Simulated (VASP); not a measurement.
Input of a VASP 6.6.1 run:

INCAR

```
SYSTEM = NiO
PREC = Accurate ; ENCUT = 520
EDIFF = 1E-6 ; ISMEAR = 0
SIGMA = 0.05 ; LREAL = .FALSE.
LASPH = .TRUE. ; NELM = 150
ALGO = Normal ; ISIF = 2
LWAVE = .FALSE. ; LCHARG = .FALSE.
ISPIN = 2 ; MAGMOM = 1.52 -1.52 0 0
LORBIT = 11 ; LMAXMIX = 4
GGA = PE ; NBANDS = 28
```

Contents of KPOINTS:

```
Automatic mesh
0
G
  10 10 10
  0 0 0
```

File POSCAR:

```
NiO
1.0
   -2.0823278960     -2.0823278960      4.1830567625
   -4.1830567625     -2.0823278960      2.0823278960
   -2.0823278960     -4.1830567625      2.0823278960
Ni O
2 2
Direct
    0.0000000000      0.0000000000      0.0000000000
    0.5000000000      0.5000000000      0.5000000000
    1.2500000861     -0.7499999139     -0.7499999139
    1.7499999139     -0.2500000861     -0.2500000861
```

Potentials or basis: VASP PAW PBE potentials, release 64 (Ni, O).

Command:

```console
$ cat potpaw_PBE.64/Ni/POTCAR potpaw_PBE.64/O/POTCAR > POTCAR
$ mpirun -np 1 vasp_std > vasp.out
```

Question: What does it give for the net moment?

Answer: 0.00 μB per cell.

Question: Predict the pressure.

Answer: -0.3 GPa.

Question: Predict the band gap on the k mesh.

Answer: 0.93 eV.

A k mesh can miss the band edges. As with any semilocal functional, this PBE gap is likely too small.

Time and hardware: the PBE single point behind this (4 atoms in its input) took 12 min of wall time on one MPI rank of virtual AMD Turin. The host was shared with other jobs.
